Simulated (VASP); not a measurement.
# Fe (P6/mmm) in VASP: notebook

The runs below take Fe through single point, with PBE.

Everything below comes from runs of VASP 6.6.1. Logs are shortened: lines on timing, memory, paths and dates and some standing lists are left out, and cuts for length are marked.

### Step 1. The cell of the first run

It takes space group P6/mmm (No. 191, hexagonal). The conventional cell has a = 3.753 Å, b = 3.753 Å, c = 2.359 Å, α = 90.00°, β = 90.00°, γ = 120.00°. Fe (site symmetry 6/mmm) has 14 Fe at 2.36 to 2.47 Å within 3.1 Å. Within 2.9 Å of Fe (site symmetry -6m2) lie 11 Fe at 2.17 to 2.47 Å.

This isn't the form of Fe at room conditions, which is bcc.

### Step 2. Single point, PBE (9.59 Å³/atom)

INCAR

```
  PREC = Accurate
  ENCUT = 520
  EDIFF = 1E-6
  ISMEAR = -1
  SIGMA = 0.1
  LREAL = False
  LASPH = True
  NELM = 60
  ALGO = Normal
  ISIF = 2
  LWAVE = False
  LCHARG = False
  GGA = PE
  NBANDS = 19
```

KPOINTS

```
regular mesh
0
Gamma
  12 12 17
```

POSCAR

```
Fe
1.0
    3.7531200533      0.0000000000      0.0000000000
   -1.8765600267      3.2502973096      0.0000000000
    0.0000000000      0.0000000000      2.3586401226
Fe
3
Direct
    1.0000000000      0.0000000000      0.0000000000
    0.3333333333      0.6666666667      0.5000000000
    0.6666666667      0.3333333333      0.5000000000
```

Potentials or basis: VASP PAW PBE potentials, release 64 (Fe).

Launch:

```
$ cat potpaw_PBE.64/Fe/POTCAR > POTCAR
$ mpirun -np 1 vasp_std > vasp.out
```

OUTCAR:

```text
PREC = Accurate
   ENCUT = 520
   EDIFF = 1E-6
   ISMEAR = -1
   LREAL = False
   LASPH = True
   NELM = 60
   ISIF = 2
   GGA = PE

 ion  position               nearest neighbor table
   1  0.000  0.000  0.000-   2 2.47   3 2.47   2 2.47   3 2.47   3 2.47   3 2.47   2 2.47   2 2.47
                             3 2.47   3 2.47   2 2.47   2 2.47
   2  0.333  0.667  0.500-   3 2.17   3 2.17   3 2.17   1 2.47   1 2.47   1 2.47   1 2.47   1 2.47
                             1 2.47
   3  0.667  0.333  0.500-   2 2.17   2 2.17   2 2.17   1 2.47   1 2.47   1 2.47   1 2.47   1 2.47
                             1 2.47

  LATTYP: Found a hexagonal cell.
 ALAT       =     3.7531200533
 C/A-ratio  =     0.6284478218

  Lattice vectors:

 A1 = (   3.7531200533,   0.0000000000,   0.0000000000)
 A2 = (  -1.8765600267,   3.2502973096,   0.0000000000)
 A3 = (   0.0000000000,   0.0000000000,   2.3586401226)

Analysis of symmetry for initial positions (statically):
=====================================================================
 Subroutine PRICEL returns:
 Original cell was already a primitive cell.

 Routine SETGRP: Setting up the symmetry group for a
 hexagonal supercell.

 Subroutine GETGRP returns: Found 24 space group operations
 (whereof 24 operations were pure point group operations)
 out of a pool of 24 trial point group operations.

The static configuration has the point symmetry D_6h.

Analysis of symmetry for dynamics (positions and initial velocities):
=====================================================================
 Subroutine PRICEL returns:
 Original cell was already a primitive cell.

 Routine SETGRP: Setting up the symmetry group for a
 hexagonal supercell.

 Subroutine GETGRP returns: Found 24 space group operations
 (whereof 24 operations were pure point group operations)
 out of a pool of 24 trial point group operations.

The dynamic configuration has the point symmetry D_6h.

 Subroutine INISYM returns: Found 24 space group operations
 (whereof 24 operations are pure point group operations),
 and found     1 'primitive' translations

----------------------------------------------------------------------------------------

                                     Primitive cell

  volume of cell :      28.7725

  direct lattice vectors                    reciprocal lattice vectors
     3.753120053  0.000000000  0.000000000     0.266444981  0.153832081  0.000000000
    -1.876560027  3.250297310  0.000000000     0.000000000  0.307664163  0.000000000
     0.000000000  0.000000000  2.358640123     0.000000000  0.000000000  0.423973115

  length of vectors
     3.753120053  3.753120053  2.358640123     0.307664163  0.307664163  0.423973115

  position of ions in fractional coordinates (direct lattice)
     0.000000000  0.000000000  0.000000000
     0.333333333  0.666666667  0.500000000
     0.666666667  0.333333333  0.500000000

  ion indices of the primitive-cell ions
   primitive index   ion index
                 1           1
                 2           2
                 3           3

----------------------------------------------------------------------------------------

 KPOINTS: regular mesh

Automatic generation of k-mesh.
 Grid dimensions read from file:
 generate k-points for:   12   12   17

 Generating k-lattice:

  Cartesian coordinates                     Fractional coordinates (reciprocal lattice)
     0.022203748  0.012819340  0.000000000     0.083333333  0.000000000  0.000000000
     0.000000000  0.025638680  0.000000000     0.000000000  0.083333333  0.000000000
     0.000000000  0.000000000  0.024939595     0.000000000  0.000000000  0.058823529

  Length of vectors
     0.025638680  0.025638680  0.024939595

  Shift w.r.t. Gamma in fractional coordinates (k-lattice)
     0.000000000  0.000000000  0.000000000

 Subroutine IBZKPT returns following result:
 ===========================================

 Found    171 irreducible k-points:

 Following reciprocal coordinates:
            Coordinates               Weight
  0.000000  0.000000  0.000000      1.000000
  0.083333  0.000000  0.000000      6.000000
  0.166667  0.000000  0.000000      6.000000
  0.250000  0.000000  0.000000      6.000000
  0.333333  0.000000  0.000000      6.000000
  0.416667  0.000000  0.000000      6.000000
[... 16 lines left out ...]
  0.250000  0.000000  0.058824     12.000000
  0.333333  0.000000  0.058824     12.000000
 [... further k-points ...]
   k-points           NKPTS =    171   k-points in BZ     NKDIM =    171   number of bands    NBANDS=     19
   number of dos      NEDOS =    301   number of ions     NIONS =      3
   total plane-waves  NPLWV =  14112
   dimension x,y,z NGX =    28 NGY =   28 NGZ =   18
   dimension x,y,z NGXF=    56 NGYF=   56 NGZF=   36
   ions per type =               3
   NGX,Y,Z   is equivalent  to a cutoff of  12.40, 12.40, 12.69 a.u.
   NGXF,Y,Z  is equivalent  to a cutoff of  24.81, 24.81, 25.37 a.u.
 SYSTEM =  unknown system
   PREC   = accura    normal or accurate (medium, high low for compatibility)
   ISTART =      0    job   : 0-new  1-cont  2-samecut
   ICHARG =      2    charge: 1-file 2-atom 10-const
   ISPIN  =      1    spin polarized calculation?
   LNONCOLLINEAR =      F non collinear calculations
   LSORBIT =      F    spin-orbit coupling
   LASPH  =      T    aspherical Exc in radial PAW
   ENCUT  =  520.0 eV  38.22 Ry    6.18 a.u.   6.98  6.98  4.39*2*pi/ulx,y,z
   NELM   =     60;   NELMIN=  2; NELMDL= -5     # of ELM steps
   EDIFF  = 0.1E-05   stopping-criterion for ELM
   LREAL  =      F    real-space projection
   EDIFFG = 0.1E-04   stopping-criterion for IOM
   NSW    =      0    number of steps for IOM
   IBRION =     -1    ionic relax: 0-MD 1-quasi-New 2-CG
   NFREE  =      0    steps in history (QN), initial steepest desc. (CG)
   ISIF   =      2    stress and relaxation
   ISYM   =      2    0-nonsym 1-usesym 2-fastsym
   POTIM  = 0.5000    time-step for ionic-motion
   TEBEG  =    0.0;   TEEND  =   0.0 temperature during run
   PSTRESS=    0.0 pullay stress
   NELECT =      24.0000    total number of electrons
   NUPDOWN=      -1.0000    fix difference up-down
   EMIN   =  10.00;   EMAX   =-10.00  energy-range for DOS
   EFERMI =   0.00;   METHOD = LEGACY
   ISMEAR =    -1;   SIGMA  =   0.10  broadening in eV -4-tet -1-fermi 0-gaus
   EFERMI_NEDOS =   21; number of points for ismear=-14 and -15
   IALGO  =     38    algorithm
   IMIX   =      4    mixing-type and parameters
     AMIX     =   0.40;   BMIX     =  1.00
     AMIX_MAG =   1.60;   BMIX_MAG =  1.00
  volume/ion in A,a.u.               =       9.59        64.72
  Fermi-wavevector in a.u.,A,eV,Ry     =   1.541060  2.912181 32.312006  2.374865
  Thomas-Fermi vector in A             =   2.647059
   LORBIT       =      0    0 simple, 1 ext, 2 COOP (PROOUT), +10 PAW based schemes
   GGA     = PE    functional components
   LHFCALC =     F    Hartree Fock is set to
   AEXX    =    0.0000 exact exchange contribution
   IVDW    =     0    specifies the selected vdW correction
   LEPSILON=     F    determine dielectric tensor
   LRPA    =     F    only Hartree local field effects (RPA)
 non-spin polarized calculation
  energy-cutoff  :      520.00
  volume of cell :       28.77
 maximum number of plane-waves:       792
 NGX is ok and might be reduce to    28
   NGX = 13   NGY = 13   NGZ =  9

 number of electron      24.0000007 magnetization

 Free energy of the ion-electron system (eV)
  ---------------------------------------------------
  ext. energy  EPLUGINS =         0.00000000
  ---------------------------------------------------
  free energy    TOTEN  =       -23.85712676 eV

  energy without entropy =      -23.69578890  energy(sigma->0) =      -23.77645783

 E-fermi :   7.7715     XC(G=0): -14.1362

 val. band max:        7.7685224515   @ k =   0.0833   0.0000   0.2353
 cond. band min:       7.7730687951   @ k =   0.2500   0.1667   0.3529
 fundamental gap:      0.0045463436
 Fermi energy:         7.7714951022

 k-point     1 :       0.0000    0.0000    0.0000
  band No.  band energies     occupation
      1      -1.6272      2.00000
      2       2.8574      2.00000
      3       4.6250      2.00000
      4       4.6250      2.00000
      5       4.6516      2.00000
      6       4.6516      2.00000
[... 11 lines left out ...]
     18      16.2547      0.00000
     19      16.2609      0.00000

 k-point     2 :       0.0833    0.0000    0.0000
  band No.  band energies     occupation
      1      -1.5145      2.00000
      2       2.8859      2.00000
      3       4.2178      2.00000
      4       4.3785      2.00000
      5       4.7522      2.00000
      6       5.0201      2.00000
[... 11 lines left out ...]
     18      14.8135      0.00000
     19      17.2769      0.00000

 k-point     3 :       0.1667    0.0000    0.0000
  band No.  band energies     occupation
      1      -1.1824      2.00000
      2       2.9323      2.00000
      3       3.7637      2.00000
      4       4.2366      2.00000
      5       4.5128      2.00000
      6       5.3577      2.00000
[... 11 lines left out ...]
     18      13.4437      0.00000
     19      17.4964      0.00000

 k-point     4 :       0.2500    0.0000    0.0000
  band No.  band energies     occupation
      1      -0.6500      2.00000
      2       2.8253      2.00000
      3       3.5017      2.00000
      4       4.1687      2.00000
      5       4.2013      2.00000
      6       5.2911      2.00000
[... 407 lines left out ...]
     18      13.5752      0.00000
     19      17.5262      0.00000

 k-point    23 :       0.2500    0.0000    0.0588
  band No.  band energies     occupation
      1      -0.5516      2.00000
      2       2.8942      2.00000
      3       3.5363      2.00000
      4       4.1580      2.00000
      5       4.1793      2.00000
      6       5.3460      2.00000
[... 11 lines left out ...]
     18      12.3048      0.00000
     19      17.5036      0.00000

 k-point    24 :       0.3333    0.0000    0.0588
  band No.  band energies     occupation
      1       0.1409      2.00000
      2       2.6002      2.00000
      3       3.2956      2.00000
      4       4.0384      2.00000
      5       4.2364      2.00000
      6       5.1653      2.00000
[... 11 lines left out ...]
     18      11.1307      0.00000
     19      17.4734      0.00000

 [... further k-points ...]

------------------------ aborting loop because EDIFF is reached ----------------------------------------

  FORCE on cell =-STRESS in cart. coord.  units (eV):
  Direction    XX          YY          ZZ          XY          YZ          ZX
  --------------------------------------------------------------------------------------
  -------------------------------------------------------------------------------------
  Total        4.9543623      4.9543623      4.4760737     -0.0000000     -0.0000000      0.0000000
  in kB      275.8805704    275.8805704    249.2473674     -0.0000000     -0.0000000      0.0000000
  external PRESSURE =     267.0028361 kB  Pullay stress =       0.0000000 kB

 VOLUME and BASIS-vectors are now :
 -----------------------------------------------------------------------------
  energy-cutoff  :      520.00
  volume of cell :       28.77
      direct lattice vectors                 reciprocal lattice vectors
     3.753120053  0.000000000  0.000000000     0.266444981  0.153832081  0.000000000
    -1.876560027  3.250297310  0.000000000     0.000000000  0.307664163  0.000000000
     0.000000000  0.000000000  2.358640123     0.000000000  0.000000000  0.423973115

 POSITION                                       TOTAL-FORCE (eV/Angst)
 -----------------------------------------------------------------------------------
      0.00000      0.00000      0.00000        -0.000000      0.000000     -0.000000
     -0.00000      2.16686      1.17932         0.000000     -0.000000     -0.000000
      1.87656      1.08343      1.17932        -0.000000      0.000000      0.000000
 -----------------------------------------------------------------------------------
    total drift:                                0.000000      0.000000     -0.000000

  FREE ENERGIE OF THE ION-ELECTRON SYSTEM (eV)
  ---------------------------------------------------
  free  energy   TOTEN  =       -23.8571267634 eV

  energy  without entropy=      -23.6957889049  energy(sigma->0) =      -23.77645783
```

Wall time 37 s (1 thread of Intel Xeon 6975P-C (Granite Rapids), shared host); peak memory 0.19 GiB.

Results:

| Property | Result |
| --- | --- |
| Free energy | -23.8571 eV |
| Pressure | 26.7 GPa |
| Band gap on the k mesh | zero (bands 12 and 13 overlap by 1.62 eV) |

Stress tensor (GPa, compression positive):
```
27.59  0.00  0.00
 0.00 27.59  0.00
 0.00  0.00 24.92
```

Levels at points of the mesh, in eV from the Fermi level:
```
           k point  band 10  band 11  band 12  band 13  band 14  band 15
(0.00, 0.00, 0.00)    -1.49    -0.97    -0.97    -0.88    -0.88     1.07
(0.50, 0.00, 0.00)    -0.81    -0.74     0.29     0.52     0.56     0.56
```

Caveat: the cell stands under pressure; the run has no spin polarisation. Spin polarisation is off, so any magnetic state and its effect on volume and gap are missing.

### Step 3. Single point, PBE (10.01 Å³/atom)

This run uses another cell than the first one, of 10.01 Å³/atom.

INCAR

```
SYSTEM = Fe
PREC = Accurate
ENCUT = 520
EDIFF = 1E-6
ISMEAR = -1
SIGMA = 0.1
LREAL = .False.
LASPH = .True.
NELM = 60
ALGO = Normal
ISIF = 2
LWAVE = .False.
LCHARG = .True.
GGA = PE
LELF = .True.
LVHAR = .True.
NBANDS = 19
```

KPOINTS

```
Automatic mesh
0
Gamma
  12 12 17
  0 0 0
```

POSCAR

```
Fe
1.0
    3.8067432989      0.0000000000      0.0000000000
   -1.9033716494      3.2967364025      0.0000000000
    0.0000000000      0.0000000000      2.3923395344
Fe
3
Direct
    1.0000000000      0.0000000000      0.0000000000
    0.3333333333      0.6666666667      0.5000000000
    0.6666666667      0.3333333333      0.5000000000
```

Potentials or basis: VASP PAW PBE potentials, release 64 (Fe).

Launch:

```
$ cat potpaw_PBE.64/Fe/POTCAR > POTCAR
$ mpirun -np 1 vasp_std > vasp.out
```

Wall time 39 s (1 thread of Intel Xeon 6975P-C (Granite Rapids), shared host); peak memory 0.19 GiB.

The run converged. Its results:

* Free energy: -24.0028 eV
* Pressure: 11.6 GPa
* Band gap on the k mesh: zero (bands 12 and 13 overlap by 1.52 eV)

Stress tensor (GPa, compression positive):
```
11.99  0.00  0.00
 0.00 11.99  0.00
 0.00  0.00 10.68
```

Levels at points of the mesh, in eV from the Fermi level:
| k point | band 8 | band 9 | band 10 | band 11 | band 12 | band 13 | band 14 | band 15 | band 16 | band 17 |
| --- | --- | --- | --- | --- | --- | --- | --- | --- | --- | --- |
| (0.00, 0.00, 0.00) | -1.87 | -1.40 | -1.40 | -0.91 | -0.91 | -0.82 | -0.82 | 1.01 | 1.01 | 8.16 |
| (0.50, 0.00, 0.00) | -1.87 | -1.74 | -0.76 | -0.69 | 0.27 | 0.49 | 0.53 | 0.53 | 0.71 | 0.84 |

Caveat: the cell stands under pressure; the run has no spin polarisation. Spin polarisation is off, so any magnetic state and its effect on volume and gap are missing.

### Step 4. Single point, PBE

This run uses another cell than the first one, of 10.42 Å³/atom.

INCAR

```
SYSTEM = Fe
PREC = Accurate ; ENCUT = 520
EDIFF = 1E-7 ; ISMEAR = -1
SIGMA = 0.1 ; LREAL = .False.
LASPH = .True. ; NELM = 100
ALGO = Normal ; ISIF = 2
LWAVE = .False. ; LCHARG = .False.
GGA = PE ; NBANDS = 19
```

KPOINTS

```
regular mesh
0
Gamma
  12 12 17
  0 0 0
```

POSCAR

```
Fe
1.0
    3.8588969482      0.0000000000      0.0000000000
   -1.9294484741      3.3419027877      0.0000000000
    0.0000000000      0.0000000000      2.4251153817
Fe
3
Direct
    1.0000000000      0.0000000000      0.0000000000
    0.3333333333      0.6666666667      0.5000000000
    0.6666666667      0.3333333333      0.5000000000
```

Launch:

```
$ cat potpaw_PBE.64/Fe/POTCAR > POTCAR
$ mpirun -np 1 vasp_std > vasp.out
```

Run time: 51 s. Hardware: 1 thread of Intel Xeon 6975P-C (Granite Rapids), shared host; peak memory 0.2 GiB.

It converged, with:

```
Free energy            : -24.0425 eV
Pressure               : -0.7 GPa
Band gap on the k mesh : zero (bands 12 and 13 overlap by 1.43 eV)
```

Stress tensor (GPa, compression positive):
```
-0.67  0.00  0.00
 0.00 -0.67  0.00
 0.00  0.00 -0.85
```

Levels at points of the mesh, in eV from the Fermi level:
| k point | band 9 | band 10 | band 11 | band 12 | band 13 | band 14 | band 15 | band 16 |
| --- | --- | --- | --- | --- | --- | --- | --- | --- |
| (0.00, 0.00, 0.00) | -1.32 | -1.32 | -0.85 | -0.85 | -0.77 | -0.77 | 0.95 | 0.95 |
| (0.50, 0.00, 0.00) | -1.63 | -0.71 | -0.65 | 0.25 | 0.46 | 0.50 | 0.50 | 0.70 |

Caveat: the run has no spin polarisation. Spin polarisation is off, so any magnetic state and its effect on volume and gap are missing.

### Step 5. The runs side by side

```csv
cell,gap on the mesh (eV),pressure (GPa)
"a = 3.753, b = 3.753, c = 2.359 Å, angles 90.0, 90.0, 120.0°, 3 atoms",none,26.7
"a = 3.807, b = 3.807, c = 2.392 Å, angles 90.0, 90.0, 120.0°, 3 atoms",none,11.6
"a = 3.859, b = 3.859, c = 2.425 Å, angles 90.0, 90.0, 120.0°, 3 atoms",none,-0.7
```

Alike in all rows: task single point; level PBE; potentials or basis VASP PAW PBE potentials, release 64 (Fe); no spin polarisation; k mesh 12 × 12 × 17; cutoff (eV) 520; smearing fermi-dirac 0.1 eV.

Caveats: the run has no spin polarisation; the cell stands under pressure (at least some runs).

Absolute energies hang on the potentials; compare differences alone.
